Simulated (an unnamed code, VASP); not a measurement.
## Si2Ge3: VASP beside the unnamed code

```
CELL_PARAMETERS angstrom
3.48989 0.00000 0.00000
0.00000 3.48989 0.00000
0.00000 0.00000 7.88824
ATOMIC_POSITIONS crystal
Si 0.00000 0.00000 0.65042
Si 0.00000 0.00000 0.34958
Ge 0.50000 0.50000 0.23807
Ge 0.50000 0.50000 0.76193
Ge 0.00000 0.00000 0.00000
```

Alike in both runs: functional PBE; k mesh 4 × 4 × 4; occupations gaussian, width 0.1 eV; no spin polarisation.

The unnamed code relaxed the structure, and its values are those at the end. VASP's run is a single point on that final structure, the one shown.

|  | VASP | unnamed code |
| --- | --- | --- |
| version | VASP 6.6.1 | unnamed code |
| potentials or method | VASP PAW PBE potentials, release 64 (Si, Ge_d) | scalar-relativistic, plane waves, PAW |
| plane-wave cutoff (eV) | 520 | 420 |
| valence electrons in the cell | 50 | 50 |

The unnamed code gave:

```
gap on the k mesh at the Fermi level (eV) : none
pressure (GPa)                            : 0.0
rms of the force components (eV/Å)        : 0.009
```

Q: Estimate VASP's values.

A: gap on the k mesh at the Fermi level (eV): none; pressure (GPa): 0.0; rms of the force components (eV/Å): 0.008.

A gap of «none» marks a metal or a gap that the smearing closes.

The k mesh is coarse, so the values compare programs but aren't converged.

Run times:

|  | VASP | unnamed code |
| --- | --- | --- |
| wall time | not given | 51 s |
| run on | 1 core | 1 thread |
| processor | AMD EPYC 7571 | Arm Neoverse V2 |
| launch command | `mpirun -np 1 vasp_std > vasp.out` | `dft run input.yaml --threads 1 --pin off --max-ram 2560MiB --backend cpu --events-out ev --progress --plain --runs-dir out` |

Each run was timed once on a shared host, so it is rough. The unnamed code's time covers its whole relaxation, of 16 steps. The unnamed code was a development build. These times show the scale of the cost.
